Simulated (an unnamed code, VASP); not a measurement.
One calculation of Cs, two programs

```
Cs
1.0
    -2.43434    2.43434    2.00825
     2.43434   -2.43434    2.00825
     2.43434    2.43434   -2.00825
Cs
1
Direct
  0.00000 0.00000 0.00000
```

Alike in both runs: task single point; functional r2SCAN; k mesh 6 × 6 × 6; non-collinear spin, spin-orbit coupling.

|  | VASP | unnamed code |
| --- | --- | --- |
| version | VASP 6.6.1 | unnamed code |
| potentials or method | VASP PAW PBE potentials, release 64 (Cs_sv) | PAW plane waves |
| plane-wave cutoff (eV) | 550 | 500 |
| occupations | fermi-dirac, width 0.1 eV | fermi-dirac |
| valence electrons in the cell | 9 | 9 |

The unnamed code gave:

- pressure (GPa): 5.2
- traceless stress, the component that is largest in VASP (GPa): -0.40

Problem. Which values does VASP return?

Solution. Pressure (GPa): 5.3; traceless stress, the component that is largest in VASP (GPa): -0.37.

VASP's potentials were made for PBE, not for r2SCAN.

Run times:

- unnamed code: 16 s of wall time on 1 thread of an Arm Neoverse V2, started by `dft run input.yaml --threads 1 --pin off --max-ram 2560MiB --backend cpu --events-out ev --progress --plain --runs-dir out`.

Each time is that of a single run on a shared host, so it is rough. A time includes anything else that the run computed. The unnamed code was a development build. These times show the scale of the cost.
